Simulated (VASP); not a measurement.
# AlFe (Pm-3m) in VASP: single point with PBE

Aim: the single point of AlFe with PBE.

Everything below comes from runs of VASP 6.6.1. Logs are shortened: lines on timing, memory, paths and dates and some standing lists are left out, and cuts for length are marked.

## (1) The cell of the first run

Symmetry: Pm-3m, No. 221, cubic system. Conventional cell: a = 2.910 Å, b = 2.910 Å, c = 2.910 Å, α = 90.00°, β = 90.00°, γ = 90.00°. Al (site symmetry m-3m) has 8 Fe at 2.52 Å and 6 Al at 2.91 Å within 3.3 Å. Within 3.3 Å of Fe (site symmetry m-3m) lie 8 Al at 2.52 Å and 6 Fe at 2.91 Å.

## (2) Single point, PBE, collinear spin, ferromagnetic start

Contents of INCAR:

```
  PREC = Accurate
  ENCUT = 600
  EDIFF = 1E-6
  ISMEAR = -1
  SIGMA = 0.1
  LREAL = False
  LASPH = True
  NELM = 200
  ALGO = Normal
  ISIF = 2
  LWAVE = False
  LCHARG = False
  ISPIN = 2
  MAGMOM = 0 2.4
  LORBIT = 11
  LMAXMIX = 4
  GGA = PE
  NBANDS = 16
  GGA_COMPAT = False
```

Contents of KPOINTS:

```
Automatic mesh
0
Gamma
  9 9 9
```

Contents of POSCAR:

```
AlFe
1.0
    2.9100000000      0.0000000000      0.0000000000
    0.0000000000      2.9100000000      0.0000000000
    0.0000000000      0.0000000000      2.9100000000
Al Fe
1 1
Direct
    0.0000000000      0.0000000000      0.0000000000
    0.5000000000      0.5000000000      0.5000000000
```

Potentials or basis: VASP PAW PBE potentials, release 64 (Al, Fe).

Run with:

```sh
> cat potpaw_PBE.64/Al/POTCAR potpaw_PBE.64/Fe/POTCAR > POTCAR
> mpirun -np 1 vasp_std > vasp.out
```

OUTCAR:

```text
PREC = Accurate
   ENCUT = 600
   EDIFF = 1E-6
   ISMEAR = -1
   LREAL = False
   LASPH = True
   NELM = 200
   ISIF = 2
   ISPIN = 2
   LORBIT = 11
   GGA = PE

 ion  position               nearest neighbor table
   1  0.000  0.000  0.000-   2 2.52   2 2.52   2 2.52   2 2.52   2 2.52   2 2.52   2 2.52   2 2.52

   2  0.500  0.500  0.500-   1 2.52   1 2.52   1 2.52   1 2.52   1 2.52   1 2.52   1 2.52   1 2.52

  LATTYP: Found a simple cubic cell.
 ALAT       =     2.9100000000

  Lattice vectors:

 A1 = (   2.9100000000,   0.0000000000,   0.0000000000)
 A2 = (   0.0000000000,   2.9100000000,   0.0000000000)
 A3 = (   0.0000000000,   0.0000000000,   2.9100000000)

Analysis of symmetry for initial positions (statically):
=====================================================================
 Subroutine PRICEL returns:
 Original cell was already a primitive cell.

 Routine SETGRP: Setting up the symmetry group for a
 simple cubic supercell.

 Subroutine GETGRP returns: Found 48 space group operations
 (whereof 48 operations were pure point group operations)
 out of a pool of 48 trial point group operations.

The static configuration has the point symmetry O_h .

Analysis of symmetry for dynamics (positions and initial velocities):
=====================================================================
 Subroutine PRICEL returns:
 Original cell was already a primitive cell.

 Routine SETGRP: Setting up the symmetry group for a
 simple cubic supercell.

 Subroutine GETGRP returns: Found 48 space group operations
 (whereof 48 operations were pure point group operations)
 out of a pool of 48 trial point group operations.

The dynamic configuration has the point symmetry O_h .

Analysis of structural, dynamic, and magnetic symmetry:
=====================================================================
 Subroutine PRICEL returns:
 Original cell was already a primitive cell.

 Routine SETGRP: Setting up the symmetry group for a
 simple cubic supercell.

 Subroutine GETGRP returns: Found 48 space group operations
 (whereof 48 operations were pure point group operations)
 out of a pool of 48 trial point group operations.

The overall configuration has the point symmetry O_h .

 Subroutine INISYM returns: Found 48 space group operations
 (whereof 48 operations are pure point group operations),
 and found     1 'primitive' translations

----------------------------------------------------------------------------------------

                                     Primitive cell

  volume of cell :      24.6422

  direct lattice vectors                    reciprocal lattice vectors
     2.910000000  0.000000000  0.000000000     0.343642612  0.000000000  0.000000000
     0.000000000  2.910000000  0.000000000     0.000000000  0.343642612  0.000000000
     0.000000000  0.000000000  2.910000000     0.000000000  0.000000000  0.343642612

  length of vectors
     2.910000000  2.910000000  2.910000000     0.343642612  0.343642612  0.343642612

  position of ions in fractional coordinates (direct lattice)
     0.000000000  0.000000000  0.000000000
     0.500000000  0.500000000  0.500000000

  ion indices of the primitive-cell ions
   primitive index   ion index
                 1           1
                 2           2

----------------------------------------------------------------------------------------

 KPOINTS: Automatic mesh

Automatic generation of k-mesh.
 Grid dimensions read from file:
 generate k-points for:    9    9    9

 Generating k-lattice:

  Cartesian coordinates                     Fractional coordinates (reciprocal lattice)
     0.038182512  0.000000000  0.000000000     0.111111111  0.000000000  0.000000000
     0.000000000  0.038182512  0.000000000     0.000000000  0.111111111  0.000000000
     0.000000000  0.000000000  0.038182512     0.000000000  0.000000000  0.111111111

  Length of vectors
     0.038182512  0.038182512  0.038182512

  Shift w.r.t. Gamma in fractional coordinates (k-lattice)
     0.000000000  0.000000000  0.000000000

 Subroutine IBZKPT returns following result:
 ===========================================

 Found     35 irreducible k-points:

 Following reciprocal coordinates:
            Coordinates               Weight
  0.000000  0.000000  0.000000      1.000000
  0.111111  0.000000  0.000000      6.000000
  0.222222  0.000000  0.000000      6.000000
  0.333333  0.000000  0.000000      6.000000
  0.444444  0.000000  0.000000      6.000000
  0.111111  0.111111  0.000000     12.000000
[... 16 lines left out ...]
  0.333333  0.333333  0.111111     24.000000
  0.444444  0.333333  0.111111     48.000000
 [... further k-points ...]
   k-points           NKPTS =     35   k-points in BZ     NKDIM =     35   number of bands    NBANDS=     16
   number of dos      NEDOS =    301   number of ions     NIONS =      2
   total plane-waves  NPLWV =  13824
   dimension x,y,z NGX =    24 NGY =   24 NGZ =   24
   dimension x,y,z NGXF=    48 NGYF=   48 NGZF=   48
   ions per type =               1   1
   NGX,Y,Z   is equivalent  to a cutoff of  13.71, 13.71, 13.71 a.u.
   NGXF,Y,Z  is equivalent  to a cutoff of  27.42, 27.42, 27.42 a.u.
 SYSTEM =  unknown system
   PREC   = accura    normal or accurate (medium, high low for compatibility)
   ISTART =      0    job   : 0-new  1-cont  2-samecut
   ICHARG =      2    charge: 1-file 2-atom 10-const
   ISPIN  =      2    spin polarized calculation?
   LNONCOLLINEAR =      F non collinear calculations
   LSORBIT =      F    spin-orbit coupling
   LASPH  =      T    aspherical Exc in radial PAW
   ENCUT  =  600.0 eV  44.10 Ry    6.64 a.u.   5.81  5.81  5.81*2*pi/ulx,y,z
   NELM   =    200;   NELMIN=  2; NELMDL= -5     # of ELM steps
   EDIFF  = 0.1E-05   stopping-criterion for ELM
   LREAL  =      F    real-space projection
   EDIFFG = 0.1E-04   stopping-criterion for IOM
   NSW    =      0    number of steps for IOM
   IBRION =     -1    ionic relax: 0-MD 1-quasi-New 2-CG
   NFREE  =      0    steps in history (QN), initial steepest desc. (CG)
   ISIF   =      2    stress and relaxation
   ISYM   =      2    0-nonsym 1-usesym 2-fastsym
   POTIM  = 0.5000    time-step for ionic-motion
   TEBEG  =    0.0;   TEEND  =   0.0 temperature during run
   PSTRESS=    0.0 pullay stress
   NELECT =      11.0000    total number of electrons
   NUPDOWN=      -1.0000    fix difference up-down
   EMIN   =  10.00;   EMAX   =-10.00  energy-range for DOS
   EFERMI =   0.00;   METHOD = LEGACY
   ISMEAR =    -1;   SIGMA  =   0.10  broadening in eV -4-tet -1-fermi 0-gaus
   EFERMI_NEDOS =   21; number of points for ismear=-14 and -15
   IALGO  =     38    algorithm
   IMIX   =      4    mixing-type and parameters
     AMIX     =   0.40;   BMIX     =  1.00
     AMIX_MAG =   1.60;   BMIX_MAG =  1.00
  volume/ion in A,a.u.               =      12.32        83.15
  Fermi-wavevector in a.u.,A,eV,Ry     =   1.251160  2.364349 21.298567  1.565401
  Thomas-Fermi vector in A             =   2.385120
   LORBIT       =     11    0 simple, 1 ext, 2 COOP (PROOUT), +10 PAW based schemes
   GGA     = PE    functional components
   LHFCALC =     F    Hartree Fock is set to
   AEXX    =    0.0000 exact exchange contribution
   IVDW    =     0    specifies the selected vdW correction
   LEPSILON=     F    determine dielectric tensor
   LRPA    =     F    only Hartree local field effects (RPA)
 spin polarized calculation
  energy-cutoff  :      600.00
  volume of cell :       24.64
 maximum number of plane-waves:       843
 NGX is ok and might be reduce to    24

 number of electron      10.9999994 magnetization       0.6712395

 Free energy of the ion-electron system (eV)
  ---------------------------------------------------
  ext. energy  EPLUGINS =         0.00000000
  ---------------------------------------------------
  free energy    TOTEN  =       -12.67020783 eV

  energy without entropy =      -12.59398400  energy(sigma->0) =      -12.63209592

 E-fermi :   7.6714     XC(G=0): -11.9719

 val. band max:        7.6520011363   @ k =   0.4444   0.2222   0.1111
 cond. band min:       7.6985756119   @ k =   0.1111   0.1111   0.1111
 fundamental gap:      0.0465744756
 Fermi energy:         7.6714153286

 spin component 1

 k-point     1 :       0.0000    0.0000    0.0000
  band No.  band energies     occupation
      1      -2.5590      1.00000
      2       5.2648      1.00000
      3       5.2648      1.00000
      4       7.2501      0.98541
      5       7.2501      0.98541
      6       7.2501      0.98541
[... 8 lines left out ...]
     15      28.9494      0.00000
     16      30.8806      0.00000
[... 419 lines left out ...]
 k-point    24 :       0.4444    0.3333    0.1111
  band No.  band energies     occupation
      1       2.2901      1.00000
      2       4.0220      1.00000
      3       5.4317      1.00000
      4       6.1421      1.00000
      5       6.7925      0.99985
      6       6.9164      0.99947
[... 8 lines left out ...]
     15      27.7393      0.00000
     16      28.8185      0.00000

 [... further k-points ...]

 spin component 2

 k-point     1 :       0.0000    0.0000    0.0000
  band No.  band energies     occupation
      1      -2.5611      1.00000
      2       5.6108      1.00000
      3       5.6108      1.00000
      4       8.0694      0.01834
      5       8.0694      0.01834
      6       8.0694      0.01834
[... 8 lines left out ...]
     15      28.9858      0.00000
     16      30.8517      0.00000
[... 419 lines left out ...]
 k-point    24 :       0.4444    0.3333    0.1111
  band No.  band energies     occupation
      1       2.3702      1.00000
      2       4.1616      1.00000
      3       5.7741      1.00000
      4       6.5593      0.99999
      5       7.4698      0.88248
      6       7.5369      0.79340
[... 8 lines left out ...]
     15      27.8830      0.00000
     16      28.8090      0.00000

 [... further k-points ...]

------------------------ aborting loop because EDIFF is reached ----------------------------------------

  FORCE on cell =-STRESS in cart. coord.  units (eV):
  Direction    XX          YY          ZZ          XY          YZ          ZX
  --------------------------------------------------------------------------------------
  -------------------------------------------------------------------------------------
  Total       -0.9009290     -0.9009290     -0.9009290     -0.0000000     -0.0000000      0.0000000
  in kB      -58.5763353    -58.5763353    -58.5763353     -0.0000000     -0.0000000      0.0000000
  external PRESSURE =     -58.5763353 kB  Pullay stress =       0.0000000 kB

 VOLUME and BASIS-vectors are now :
 -----------------------------------------------------------------------------
  energy-cutoff  :      600.00
  volume of cell :       24.64
      direct lattice vectors                 reciprocal lattice vectors
     2.910000000  0.000000000  0.000000000     0.343642612  0.000000000  0.000000000
     0.000000000  2.910000000  0.000000000     0.000000000  0.343642612  0.000000000
     0.000000000  0.000000000  2.910000000     0.000000000  0.000000000  0.343642612

 POSITION                                       TOTAL-FORCE (eV/Angst)
 -----------------------------------------------------------------------------------
      0.00000      0.00000      0.00000         0.000000      0.000000      0.000000
      1.45500      1.45500      1.45500         0.000000      0.000000      0.000000
 -----------------------------------------------------------------------------------
    total drift:                                0.000000     -0.000000     -0.000000

  FREE ENERGIE OF THE ION-ELECTRON SYSTEM (eV)
  ---------------------------------------------------
  free  energy   TOTEN  =       -12.6702078347 eV

  energy  without entropy=      -12.5939839972  energy(sigma->0) =      -12.63209592

 total charge

# of ion       s       p       d       tot
------------------------------------------
    1        0.395   0.420   0.000   0.815
    2        0.417   0.475   6.451   7.343
--------------------------------------------------
tot          0.812   0.895   6.451   8.158

 magnetization (x)

# of ion       s       p       d       tot
------------------------------------------
    1       -0.008  -0.016   0.000  -0.024
    2       -0.001   0.005   0.712   0.716
--------------------------------------------------
tot         -0.008  -0.011   0.712   0.693
```

Run time: 49 s. Hardware: 1 thread of Intel Xeon 8481C, shared host; peak memory 0.16 GiB.

What came out:

```
Free energy                                           : -12.6702 eV
Pressure                                              : -5.9 GPa
Net moment                                            : 0.67 μB per cell
Site moments                                          : Al -0.02; Fe +0.72 μB
Valence electrons inside the program's atomic spheres : Al 0.81; Fe 7.34
```

Caveat: the cell stands under tension.
